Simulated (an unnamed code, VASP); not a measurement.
One calculation of Mn2SbN3, two programs

```
CELL_PARAMETERS angstrom
2.82679 1.63205 3.08066
-2.82679 1.63205 3.08066
0.00000 -3.26409 3.08066
ATOMIC_POSITIONS crystal
Mn 0.77912 0.77912 0.77912
Mn 0.22088 0.22088 0.22088
Sb 0.50000 0.50000 0.50000
N 0.00000 0.00000 0.50000
N 0.50000 0.00000 0.00000
N 0.00000 0.50000 0.00000
```

Alike in both runs: functional PBE; k mesh 6 × 6 × 6; occupations gaussian, width 0.1 eV; no spin polarisation.

The unnamed code relaxed the structure, and its values are those at the end. VASP's run is a single point on that final structure, the one shown.

```csv
,VASP,unnamed code
version,VASP 6.6.1,unnamed code
potentials or method,"VASP PAW PBE potentials, release 64 (Mn_sv, Sb_d_GW, N_h)","scalar-relativistic, plane waves, PAW"
plane-wave cutoff (eV),1330,420
valence electrons in the cell,60,60
```

```tsv
	VASP	unnamed code	unnamed code less VASP
gap on the k mesh at the Fermi level (eV)	none	none	-
pressure (GPa)	-0.4	0.0	+0.39
rms of the force components (eV/Å)	0.004	0.002	-0.0024
```

A gap of «none» marks a metal or a gap that the smearing closes. With one functional, cell and mesh, what is left measures potentials, basis and numerics.

Spin-orbit coupling is off throughout.

Cost of the runs:

- unnamed code: 31 s of wall time on 1 thread of an Arm Neoverse V1, started by `dft run input.yaml --threads 1 --pin off --max-ram 2560MiB --backend cpu --events-out ev --progress --plain --runs-dir out`.

Each time is that of a single run on a host shared with other jobs, which can slow it. The unnamed code's time covers its whole relaxation, of 5 steps. The unnamed code was a development build. These times show the scale of the cost.
